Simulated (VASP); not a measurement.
# In (P-1) in VASP: single point with PBE

Aim: the single point of In with PBE.

All numbers are computed with VASP 6.6.1; they aren't measurements. Logs are shortened: lines on timing, memory, paths and dates and some standing lists are left out, and cuts for length are marked.

## 1. The cell of the first run

The typed cell holds 2 atoms: a = 3.335 Å, b = 3.335 Å, c = 5.509 Å, α = 90.00°, β = 90.00°, γ = 120.00°.

## 2. Single point, PBE (one atom moved)

INCAR reads:

```
ALGO = Normal ; EDIFF = 1E-6
ENCUT = 520 ; GGA = PE
ISIF = 2 ; ISMEAR = 0
LASPH = True ; LCHARG = False
LREAL = False ; LWAVE = False
NBANDS = 20 ; NELM = 100
PREC = Accurate ; SIGMA = 0.1
```

KPOINTS reads:

```
k-points
0
Gamma
  12 12 8
```

POSCAR reads:

```
In
1.0
    3.3354847820      0.0000000000      0.0000000000
   -1.6677423910      2.8886145552      0.0000000000
    0.0000000000      0.0000000000      5.5091429200
In
2
Direct
    0.3434617522      0.6352848438      0.2650404521
    0.6666666700      0.3333333300      0.7500000000
```

Potentials or basis: VASP PAW PBE potentials, release 64 (In_d).

Command:

```console
cat potpaw_PBE.64/In_d/POTCAR > POTCAR
mpirun -np 1 vasp_std > vasp.out
```

OUTCAR:

```text
EDIFF = 1E-6
   ENCUT = 520
   GGA = PE
   ISIF = 2
   ISMEAR = 0
   LASPH = True
   LREAL = False
   NELM = 100
   PREC = Accurate

 ion  position               nearest neighbor table
   1  0.343  0.635  0.265-   2 3.22   2 3.31   2 3.35   2 3.36   2 3.45   2 3.48
   2  0.667  0.333  0.750-   1 3.22   1 3.31   1 3.35   1 3.36   1 3.45   1 3.48

  LATTYP: Found a hexagonal cell.
 ALAT       =     3.3354847820
 C/A-ratio  =     1.6516768266

  Lattice vectors:

 A1 = (   3.3354847820,   0.0000000000,   0.0000000000)
 A2 = (  -1.6677423910,   2.8886145552,   0.0000000000)
 A3 = (   0.0000000000,   0.0000000000,   5.5091429200)

Analysis of symmetry for initial positions (statically):
=====================================================================
 Subroutine PRICEL returns:
 Original cell was already a primitive cell.

 Routine SETGRP: Setting up the symmetry group for a
 hexagonal supercell.

 Subroutine GETGRP returns: Found  2 space group operations
 (whereof  1 operations were pure point group operations)
 out of a pool of 24 trial point group operations.

The static configuration has the point symmetry C_1 .
 The point group associated with its full space group is S_2 .

Analysis of symmetry for dynamics (positions and initial velocities):
=====================================================================
 Subroutine PRICEL returns:
 Original cell was already a primitive cell.

 Routine SETGRP: Setting up the symmetry group for a
 hexagonal supercell.

 Subroutine GETGRP returns: Found  2 space group operations
 (whereof  1 operations were pure point group operations)
 out of a pool of 24 trial point group operations.

The dynamic configuration has the point symmetry C_1 .
 The point group associated with its full space group is S_2 .

 Subroutine INISYM returns: Found  2 space group operations
 (whereof  1 operations are pure point group operations),
 and found     1 'primitive' translations

----------------------------------------------------------------------------------------

                                     Primitive cell

  volume of cell :      53.0802

  direct lattice vectors                    reciprocal lattice vectors
[... 76 lines left out ...]
   NGXF,Y,Z  is equivalent  to a cutoff of  27.91, 27.91, 25.35 a.u.
 SYSTEM =  unknown system
   PREC   = accura    normal or accurate (medium, high low for compatibility)
   ISTART =      0    job   : 0-new  1-cont  2-samecut
   ICHARG =      2    charge: 1-file 2-atom 10-const
   ISPIN  =      1    spin polarized calculation?
   LNONCOLLINEAR =      F non collinear calculations
   LSORBIT =      F    spin-orbit coupling
   LASPH  =      T    aspherical Exc in radial PAW
   ENCUT  =  520.0 eV  38.22 Ry    6.18 a.u.   6.20  6.20 10.24*2*pi/ulx,y,z
   NELM   =    100;   NELMIN=  2; NELMDL= -5     # of ELM steps
   EDIFF  = 0.1E-05   stopping-criterion for ELM
   LREAL  =      F    real-space projection
   EDIFFG = 0.1E-04   stopping-criterion for IOM
   NSW    =      0    number of steps for IOM
   IBRION =     -1    ionic relax: 0-MD 1-quasi-New 2-CG
   NFREE  =      0    steps in history (QN), initial steepest desc. (CG)
   ISIF   =      2    stress and relaxation
   ISYM   =      2    0-nonsym 1-usesym 2-fastsym
   POTIM  = 0.5000    time-step for ionic-motion
   TEBEG  =    0.0;   TEEND  =   0.0 temperature during run
   PSTRESS=    0.0 pullay stress
   NELECT =      26.0000    total number of electrons
   NUPDOWN=      -1.0000    fix difference up-down
   EMIN   =  10.00;   EMAX   =-10.00  energy-range for DOS
   EFERMI =   0.00;   METHOD = LEGACY
   ISMEAR =     0;   SIGMA  =   0.10  broadening in eV -4-tet -1-fermi 0-gaus
   EFERMI_NEDOS =   21; number of points for ismear=-14 and -15
   IALGO  =     38    algorithm
   IMIX   =      4    mixing-type and parameters
     AMIX     =   0.40;   BMIX     =  1.00
     AMIX_MAG =   1.60;   BMIX_MAG =  1.00
  volume/ion in A,a.u.               =      26.54       179.10
  Fermi-wavevector in a.u.,A,eV,Ry     =   1.290491  2.438675 22.658704  1.665368
  Thomas-Fermi vector in A             =   2.422320
   LORBIT       =      0    0 simple, 1 ext, 2 COOP (PROOUT), +10 PAW based schemes
   GGA     = PE    functional components
   LHFCALC =     F    Hartree Fock is set to
   AEXX    =    0.0000 exact exchange contribution
   IVDW    =     0    specifies the selected vdW correction
   LEPSILON=     F    determine dielectric tensor
   LRPA    =     F    only Hartree local field effects (RPA)
 non-spin polarized calculation
 Gauss-broadening in eV      SIGMA  =   0.10
  energy-cutoff  :      520.00
  volume of cell :       53.08
 maximum number of plane-waves:      1460
 NGX is ok and might be reduce to    28

 number of electron      26.0000006 magnetization

 Free energy of the ion-electron system (eV)
  ---------------------------------------------------
  ext. energy  EPLUGINS =         0.00000000
  ---------------------------------------------------
  free energy    TOTEN  =        -5.08647199 eV

  energy without entropy =       -5.08188098  energy(sigma->0) =       -5.08417648

 E-fermi :   7.3588     XC(G=0): -10.1838

 val. band max:        7.3506744362   @ k =   0.2500  -0.4167  -0.2500
 cond. band min:       7.3610921267   @ k =  -0.0833   0.4167   0.5000
 fundamental gap:      0.0104176906
 Fermi energy:         7.3588188252

 k-point     1 :       0.0000    0.0000    0.0000
  band No.  band energies     occupation
      1      -7.3290      2.00000
      2      -7.2786      2.00000
      3      -7.2379      2.00000
      4      -7.2329      2.00000
      5      -7.2156      2.00000
      6      -7.2064      2.00000
[... 541 lines left out ...]
     19      17.3680      0.00000
     20      17.9643      0.00000

 [... further k-points ...]
[... 5 lines left out ...]
  --------------------------------------------------------------------------------------
  -------------------------------------------------------------------------------------
  Total        0.6373956      0.5728857      0.4374549     -0.0302537     -0.0211310      0.0227601
  in kB       19.2392021     17.2920296     13.2041763     -0.9131798     -0.6378202      0.6869935
  external PRESSURE =      16.5784693 kB  Pullay stress =       0.0000000 kB

 VOLUME and BASIS-vectors are now :
 -----------------------------------------------------------------------------
  energy-cutoff  :      520.00
  volume of cell :       53.08
      direct lattice vectors                 reciprocal lattice vectors
     3.335484782  0.000000000  0.000000000     0.299806495  0.173093360  0.000000000
    -1.667742391  2.888614555  0.000000000     0.000000000  0.346186721  0.000000000
     0.000000000  0.000000000  5.509142920     0.000000000  0.000000000  0.181516438

 POSITION                                       TOTAL-FORCE (eV/Angst)
 -----------------------------------------------------------------------------------
      0.08612      1.83509      1.46015        -0.019768      0.014883     -0.238405
      1.66774      0.96287      4.13186         0.019768     -0.014883      0.238405
 -----------------------------------------------------------------------------------
    total drift:                                0.000001      0.000006     -0.000059

  FREE ENERGIE OF THE ION-ELECTRON SYSTEM (eV)
  ---------------------------------------------------
  free  energy   TOTEN  =        -5.0864719924 eV

  energy  without entropy=       -5.0818809761  energy(sigma->0) =       -5.08417648
```

It took 3.3 min on 1 thread of Intel Xeon 6975P-C (Granite Rapids), shared host; peak memory 0.56 GiB.

Results:

* Free energy: -5.0865 eV
* Pressure: 1.7 GPa
* Largest force: 0.240 eV/Å
* Band gap on the k mesh: zero (bands 13 and 14 overlap by 5.97 eV)

Forces on the atoms (eV/Å):
```
In  -0.020  0.015 -0.238
In   0.020 -0.015  0.238
```

Caveat: the cell differs from its parent crystal (one atom moved); spin-orbit coupling is left out, which moves the levels of the heavy elements.
